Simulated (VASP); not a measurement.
Write the native input for VASP 6.6.1 that does the following.

```yaml
Task: single point
Functional: LDA
Potentials_or_basis: VASP PAW LDA potentials, release 64 (Cu, O)
Cutoff: 600 eV
k_mesh: 7 × 7 × 7
Occupations: gaussian, width 0.05 eV
Spin: non-collinear spin, zero start, spin-orbit coupling
Starting_moments: "[[0, 0, 0], [0, 0, 0], [0, 0, 0], [0, 0, 0]] μB"
Hubbard_terms: Cu d U = 8.0 eV
Dipole_correction: no
Further_INCAR_settings: ALGO = Normal; EDIFF = 1e-06; NBANDS = 48
```

The structure of CuO lies in POSCAR:

```
CuO
1.0
    0.0000000000      2.3272527300      2.3272527300
    2.3272527300      0.0000000000      2.3272527300
    4.6545054600      4.6545054600      0.0000000000
Cu O
2 2
Direct
    0.0000000000      0.0000000000      0.0000000000
    0.0000000000      0.0000000000      0.5000000000
    0.2500000000      0.2500000000      0.1250000000
    0.2500000000      0.2500000000      0.6250000000
```

The input as run:

INCAR

```
ALGO = Normal ; EDIFF = 1E-6
ENCUT = 600 ; GGA = CA
GGA_COMPAT = F ; ISIF = 2
ISMEAR = 0 ; LASPH = T
LCHARG = T ; LDAU = T
LDAUJ = 0 0 ; LDAUL = 2 -1
LDAUPRINT = 1 ; LDAUTYPE = 2
LDAUU = 8 0 ; LMAXMIX = 4
LORBIT = 11 ; LORBMOM = T
LREAL = F ; LSORBIT = T
LVHAR = T ; LWAVE = F
MAGMOM = 0 0 0 0 0 0 0 0 0 0 0 0 ; NBANDS = 48
NELM = 200 ; PREC = Accurate
SIGMA = 0.05
```

KPOINTS

```
k-points
0
Gamma
  7 7 7
```

Potentials or basis: VASP PAW LDA potentials, release 64 (Cu, O).

The run is started by

```bash
$ cat potpaw_LDA.64/Cu/POTCAR potpaw_LDA.64/O/POTCAR > POTCAR
$ mpirun -np 1 vasp_ncl > vasp.out
```

Results of the run:

* Pressure: -22.6 GPa
* Net moment: 0.00 μB per cell
* Valence electrons inside the program's atomic spheres: Cu 9.99; O 4.83

Caveat: the cell stands under tension.

Run time: 23 min on 1 thread of Intel Xeon 8259CL (shared host), peak memory 0.51 GiB.
